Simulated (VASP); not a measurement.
# BAs (F-43m) in VASP: single point with LDA

Aim: the single point of BAs with LDA.

Everything below comes from runs of VASP 6.6.1. Logs are shortened: lines on timing, memory, paths and dates and some standing lists are left out, and cuts for length are marked.

## 1. The cell of the first run

Symmetry: F-43m, No. 216, cubic system. Conventional cell: a = 4.732 Å, b = 4.732 Å, c = 4.732 Å, α = 90.00°, β = 90.00°, γ = 90.00°. Within 2.7 Å of B (site symmetry -43m) lie 4 As at 2.05 Å. As (site symmetry -43m) has 4 B at 2.05 Å within 2.7 Å.

## 2. Single point, LDA

INCAR

```
PREC = Accurate ; ENCUT = 560
EDIFF = 1E-6 ; ISMEAR = 0
SIGMA = 0.02 ; LREAL = F
LASPH = T ; NELM = 120
ALGO = Normal ; ISIF = 2
LWAVE = F ; LCHARG = F
GGA = CA ; NBANDS = 16
GGA_COMPAT = F
```

KPOINTS

```
regular mesh
0
Gamma
  10 10 10
```

POSCAR

```
BAs
1.0
    0.0000000000      2.3661934081      2.3661934081
    2.3661934081      0.0000000000      2.3661934081
    2.3661934081      2.3661934081      0.0000000000
B As
1 1
Direct
    0.0000000000      0.0000000000      0.0000000000
    0.2500000000      0.2500000000      0.2500000000
```

Potentials or basis: VASP PAW LDA potentials, release 64 (B, As_d).

On the command line:

```sh
$ cat potpaw_LDA.64/B/POTCAR potpaw_LDA.64/As_d/POTCAR > POTCAR
$ mpirun -np 1 vasp_std > vasp.out
```

OUTCAR:

```text
PREC = Accurate
   ENCUT = 560
   EDIFF = 1E-6
   ISMEAR = 0
   LREAL = F
   LASPH = T
   NELM = 120
   ISIF = 2
   GGA = CA

 ion  position               nearest neighbor table
   1  0.000  0.000  0.000-   2 2.05   2 2.05   2 2.05   2 2.05
   2  0.250  0.250  0.250-   1 2.05   1 2.05   1 2.05   1 2.05

  LATTYP: Found a face centered cubic cell.
 ALAT       =     4.7323868162

  Lattice vectors:

 A1 = (   0.0000000000,   2.3661934081,   2.3661934081)
 A2 = (   2.3661934081,   0.0000000000,   2.3661934081)
 A3 = (   2.3661934081,   2.3661934081,   0.0000000000)

Analysis of symmetry for initial positions (statically):
=====================================================================
 Subroutine PRICEL returns:
 Original cell was already a primitive cell.

 Routine SETGRP: Setting up the symmetry group for a
 face centered cubic supercell.

 Subroutine GETGRP returns: Found 24 space group operations
 (whereof 24 operations were pure point group operations)
 out of a pool of 48 trial point group operations.

The static configuration has the point symmetry T_d .

Analysis of symmetry for dynamics (positions and initial velocities):
=====================================================================
 Subroutine PRICEL returns:
 Original cell was already a primitive cell.

 Routine SETGRP: Setting up the symmetry group for a
 face centered cubic supercell.

 Subroutine GETGRP returns: Found 24 space group operations
 (whereof 24 operations were pure point group operations)
 out of a pool of 48 trial point group operations.

The dynamic configuration has the point symmetry T_d .

 Subroutine INISYM returns: Found 24 space group operations
 (whereof 24 operations are pure point group operations),
 and found     1 'primitive' translations

----------------------------------------------------------------------------------------

                                     Primitive cell

  volume of cell :      26.4960

  direct lattice vectors                    reciprocal lattice vectors
     0.000000000  2.366193408  2.366193408    -0.211309861  0.211309861  0.211309861
     2.366193408  0.000000000  2.366193408     0.211309861 -0.211309861  0.211309861
     2.366193408  2.366193408  0.000000000     0.211309861  0.211309861 -0.211309861

  length of vectors
     3.346302809  3.346302809  3.346302809     0.365999415  0.365999415  0.365999415

  position of ions in fractional coordinates (direct lattice)
     0.000000000  0.000000000  0.000000000
     0.250000000  0.250000000  0.250000000

  ion indices of the primitive-cell ions
   primitive index   ion index
                 1           1
                 2           2

----------------------------------------------------------------------------------------

 KPOINTS: regular mesh

Automatic generation of k-mesh.
 Grid dimensions read from file:
 generate k-points for:   10   10   10

 Generating k-lattice:

  Cartesian coordinates                     Fractional coordinates (reciprocal lattice)
    -0.021130986  0.021130986  0.021130986     0.100000000  0.000000000  0.000000000
     0.021130986 -0.021130986  0.021130986     0.000000000  0.100000000  0.000000000
     0.021130986  0.021130986 -0.021130986     0.000000000  0.000000000  0.100000000

  Length of vectors
     0.036599942  0.036599942  0.036599942

  Shift w.r.t. Gamma in fractional coordinates (k-lattice)
     0.000000000  0.000000000  0.000000000

 Subroutine IBZKPT returns following result:
 ===========================================

 Found     47 irreducible k-points:

 Following reciprocal coordinates:
            Coordinates               Weight
  0.000000  0.000000  0.000000      1.000000
  0.100000  0.000000  0.000000      8.000000
  0.200000  0.000000  0.000000      8.000000
  0.300000  0.000000  0.000000      8.000000
  0.400000  0.000000  0.000000      8.000000
  0.500000  0.000000  0.000000      4.000000
[... 16 lines left out ...]
  0.300000  0.300000  0.000000      6.000000
  0.400000  0.300000  0.000000     24.000000
 [... further k-points ...]
   k-points           NKPTS =     47   k-points in BZ     NKDIM =     47   number of bands    NBANDS=     16
   number of dos      NEDOS =    301   number of ions     NIONS =      2
   total plane-waves  NPLWV =  21952
   dimension x,y,z NGX =    28 NGY =   28 NGZ =   28
   dimension x,y,z NGXF=    56 NGYF=   56 NGZF=   56
   ions per type =               1   1
   NGX,Y,Z   is equivalent  to a cutoff of  13.91, 13.91, 13.91 a.u.
   NGXF,Y,Z  is equivalent  to a cutoff of  27.82, 27.82, 27.82 a.u.
 SYSTEM =  unknown system
   PREC   = accura    normal or accurate (medium, high low for compatibility)
   ISTART =      0    job   : 0-new  1-cont  2-samecut
   ICHARG =      2    charge: 1-file 2-atom 10-const
   ISPIN  =      1    spin polarized calculation?
   LNONCOLLINEAR =      F non collinear calculations
   LSORBIT =      F    spin-orbit coupling
   LASPH  =      T    aspherical Exc in radial PAW
   ENCUT  =  560.0 eV  41.16 Ry    6.42 a.u.   6.46  6.46  6.46*2*pi/ulx,y,z
   NELM   =    120;   NELMIN=  2; NELMDL= -5     # of ELM steps
   EDIFF  = 0.1E-05   stopping-criterion for ELM
   LREAL  =      F    real-space projection
   EDIFFG = 0.1E-04   stopping-criterion for IOM
   NSW    =      0    number of steps for IOM
   IBRION =     -1    ionic relax: 0-MD 1-quasi-New 2-CG
   NFREE  =      0    steps in history (QN), initial steepest desc. (CG)
   ISIF   =      2    stress and relaxation
   ISYM   =      2    0-nonsym 1-usesym 2-fastsym
   POTIM  = 0.5000    time-step for ionic-motion
   TEBEG  =    0.0;   TEEND  =   0.0 temperature during run
   PSTRESS=    0.0 pullay stress
   NELECT =      18.0000    total number of electrons
   NUPDOWN=      -1.0000    fix difference up-down
   EMIN   =  10.00;   EMAX   =-10.00  energy-range for DOS
   EFERMI =   0.00;   METHOD = LEGACY
   ISMEAR =     0;   SIGMA  =   0.02  broadening in eV -4-tet -1-fermi 0-gaus
   EFERMI_NEDOS =   21; number of points for ismear=-14 and -15
   IALGO  =     38    algorithm
   IMIX   =      4    mixing-type and parameters
     AMIX     =   0.40;   BMIX     =  1.00
     AMIX_MAG =   1.60;   BMIX_MAG =  1.00
  volume/ion in A,a.u.               =      13.25        89.40
  Fermi-wavevector in a.u.,A,eV,Ry     =   1.439148  2.719595 28.179661  2.071147
  Thomas-Fermi vector in A             =   2.558036
   LORBIT       =      0    0 simple, 1 ext, 2 COOP (PROOUT), +10 PAW based schemes
   GGA     = CA    functional components
   LHFCALC =     F    Hartree Fock is set to
   AEXX    =    0.0000 exact exchange contribution
   IVDW    =     0    specifies the selected vdW correction
   LEPSILON=     F    determine dielectric tensor
   LRPA    =     F    only Hartree local field effects (RPA)
 non-spin polarized calculation
 Gauss-broadening in eV      SIGMA  =   0.02
  energy-cutoff  :      560.00
  volume of cell :       26.50
 maximum number of plane-waves:       821
 NGX is ok and might be reduce to    28

 number of electron      18.0000004 magnetization

 Free energy of the ion-electron system (eV)
  ---------------------------------------------------
  ext. energy  EPLUGINS =         0.00000000
  ---------------------------------------------------
  free energy    TOTEN  =       -12.94238813 eV

  energy without entropy =      -12.94238813  energy(sigma->0) =      -12.94238813

 E-fermi :   5.2167     XC(G=0): -11.5728

 val. band max:        5.0901647941   @ k =   0.0000   0.0000   0.0000
 cond. band min:       6.1919138018   @ k =   0.4000   0.4000   0.0000
 fundamental gap:      1.1017490078
 Fermi energy:         5.2166941010

 k-point     1 :       0.0000    0.0000    0.0000
  band No.  band energies     occupation
      1     -30.8281      2.00000
      2     -30.8281      2.00000
      3     -30.8281      2.00000
      4     -30.8010      2.00000
      5     -30.8010      2.00000
      6     -10.5446      2.00000
[... 8 lines left out ...]
     15      18.4726      0.00000
     16      18.4726      0.00000

 k-point     2 :       0.1000    0.0000    0.0000
  band No.  band energies     occupation
      1     -30.8277      2.00000
      2     -30.8272      2.00000
      3     -30.8272      2.00000
      4     -30.8010      2.00000
      5     -30.8010      2.00000
      6     -10.3767      2.00000
[... 8 lines left out ...]
     15      17.2162      0.00000
     16      17.2162      0.00000

 k-point     3 :       0.2000    0.0000    0.0000
  band No.  band energies     occupation
      1     -30.8268      2.00000
      2     -30.8251      2.00000
      3     -30.8251      2.00000
      4     -30.8007      2.00000
      5     -30.8007      2.00000
      6      -9.8811      2.00000
[... 8 lines left out ...]
     15      16.4430      0.00000
     16      16.4430      0.00000

 k-point     4 :       0.3000    0.0000    0.0000
  band No.  band energies     occupation
      1     -30.8256      2.00000
      2     -30.8230      2.00000
      3     -30.8230      2.00000
      4     -30.7999      2.00000
      5     -30.7999      2.00000
      6      -9.0932      2.00000
[... 8 lines left out ...]
     15      16.9046      0.00000
     16      16.9046      0.00000

 k-point     5 :       0.4000    0.0000    0.0000
  band No.  band energies     occupation
      1     -30.8247      2.00000
      2     -30.8217      2.00000
      3     -30.8217      2.00000
      4     -30.7988      2.00000
      5     -30.7988      2.00000
      6      -8.1456      2.00000
[... 8 lines left out ...]
     15      18.4783      0.00000
     16      18.4783      0.00000

 k-point     6 :       0.5000    0.0000    0.0000
  band No.  band energies     occupation
      1     -30.8243      2.00000
      2     -30.8213      2.00000
      3     -30.8213      2.00000
      4     -30.7983      2.00000
      5     -30.7983      2.00000
      6      -7.5865      2.00000
[... 8 lines left out ...]
     15      19.9237      0.00000
     16      19.9237      0.00000

 k-point     7 :       0.1000    0.1000    0.0000
  band No.  band energies     occupation
      1     -30.8286      2.00000
      2     -30.8264      2.00000
      3     -30.8264      2.00000
      4     -30.8016      2.00000
      5     -30.8004      2.00000
      6     -10.3206      2.00000
[... 8 lines left out ...]
     15      15.8772      0.00000
     16      18.7231      0.00000

 k-point     8 :       0.2000    0.1000    0.0000
  band No.  band energies     occupation
      1     -30.8285      2.00000
      2     -30.8244      2.00000
      3     -30.8242      2.00000
      4     -30.8020      2.00000
      5     -30.7997      2.00000
      6      -9.9334      2.00000
[... 8 lines left out ...]
     15      16.6902      0.00000
     16      18.0607      0.00000

 k-point     9 :       0.3000    0.1000    0.0000
  band No.  band energies     occupation
      1     -30.8272      2.00000
      2     -30.8224      2.00000
      3     -30.8220      2.00000
      4     -30.8018      2.00000
      5     -30.7989      2.00000
      6      -9.2388      2.00000
[... 8 lines left out ...]
     15      17.3687      0.00000
     16      18.1265      0.00000
[... 172 lines left out ...]
 k-point    19 :       0.5000    0.2000    0.0000
  band No.  band energies     occupation
      1     -30.8262      2.00000
      2     -30.8184      2.00000
      3     -30.8170      2.00000
      4     -30.8020      2.00000
      5     -30.7974      2.00000
      6      -7.3419      2.00000
[... 8 lines left out ...]
     15      20.1707      0.00000
     16      20.2178      0.00000

 k-point    20 :      -0.4000    0.2000    0.0000
  band No.  band energies     occupation
      1     -30.8242      2.00000
      2     -30.8197      2.00000
      3     -30.8175      2.00000
      4     -30.8004      2.00000
      5     -30.7988      2.00000
      6      -7.1646      2.00000
[... 8 lines left out ...]
     15      17.8739      0.00000
     16      20.2618      0.00000

 k-point    21 :      -0.3000    0.2000    0.0000
  band No.  band energies     occupation
      1     -30.8236      2.00000
      2     -30.8211      2.00000
      3     -30.8191      2.00000
      4     -30.8005      2.00000
      5     -30.7993      2.00000
      6      -7.9320      2.00000
[... 8 lines left out ...]
     15      17.2743      0.00000
     16      20.5730      0.00000

 k-point    22 :      -0.2000    0.2000    0.0000
  band No.  band energies     occupation
      1     -30.8251      2.00000
      2     -30.8218      2.00000
      3     -30.8216      2.00000
      4     -30.8015      2.00000
      5     -30.7990      2.00000
      6      -8.8244      2.00000
[... 8 lines left out ...]
     15      17.7675      0.00000
     16      19.4340      0.00000

 k-point    23 :       0.3000    0.3000    0.0000
  band No.  band energies     occupation
      1     -30.8318      2.00000
      2     -30.8164      2.00000
      3     -30.8164      2.00000
      4     -30.8053      2.00000
      5     -30.7966      2.00000
      6      -8.5857      2.00000
[... 8 lines left out ...]
     15      20.2609      0.00000
     16      20.7317      0.00000

 k-point    24 :       0.4000    0.3000    0.0000
  band No.  band energies     occupation
      1     -30.8315      2.00000
      2     -30.8146      2.00000
      3     -30.8143      2.00000
      4     -30.8058      2.00000
      5     -30.7959      2.00000
      6      -7.8409      2.00000
[... 8 lines left out ...]
     15      21.0995      0.00000
     16      21.4876      0.00000

 [... further k-points ...]

------------------------ aborting loop because EDIFF is reached ----------------------------------------

  FORCE on cell =-STRESS in cart. coord.  units (eV):
  Direction    XX          YY          ZZ          XY          YZ          ZX
  --------------------------------------------------------------------------------------
  -------------------------------------------------------------------------------------
  Total        0.1701882      0.1701882      0.1701882      0.0000000      0.0000000     -0.0000000
  in kB       10.2910401     10.2910401     10.2910401      0.0000000      0.0000000     -0.0000000
  external PRESSURE =      10.2910401 kB  Pullay stress =       0.0000000 kB

 VOLUME and BASIS-vectors are now :
 -----------------------------------------------------------------------------
  energy-cutoff  :      560.00
  volume of cell :       26.50
      direct lattice vectors                 reciprocal lattice vectors
     0.000000000  2.366193408  2.366193408    -0.211309861  0.211309861  0.211309861
     2.366193408  0.000000000  2.366193408     0.211309861 -0.211309861  0.211309861
     2.366193408  2.366193408  0.000000000     0.211309861  0.211309861 -0.211309861

 POSITION                                       TOTAL-FORCE (eV/Angst)
 -----------------------------------------------------------------------------------
      0.00000      0.00000      0.00000         0.000000      0.000000      0.000000
      1.18310      1.18310      1.18310        -0.000000     -0.000000     -0.000000
 -----------------------------------------------------------------------------------
    total drift:                                0.000001      0.000001      0.000001

  FREE ENERGIE OF THE ION-ELECTRON SYSTEM (eV)
  ---------------------------------------------------
  free  energy   TOTEN  =       -12.9423881258 eV

  energy  without entropy=      -12.9423881258  energy(sigma->0) =      -12.94238813
```

Wall time 24 s (1 thread of Intel Xeon Platinum 8259CL at 2.50GHz (Skylake/Cascade Lake), shared host); peak memory 0.15 GiB.

What came out:

* Free energy: -12.9424 eV
* Pressure: 1.0 GPa
* Band gap on the k mesh: 1.10 eV (least direct gap 3.29 eV)

Levels at points of the mesh, in eV from the valence-band top:
```
           k point  band 5  band 6  band 7  band 8  band 9  band 10  band 11  band 12  band 13  band 14
(0.00, 0.00, 0.00)  -35.89  -15.63    0.00    0.00    0.00     3.29     3.29     3.29     5.04     9.51
(0.50, 0.00, 0.00)  -35.89  -12.68   -8.95   -1.86   -1.86     2.86     4.79     4.79     8.77    12.70
(0.50, 0.50, 0.00)  -35.88  -11.36   -8.57   -4.19   -4.19     1.32     1.39    11.53    11.53    12.91
```

A k mesh can miss the band edges.
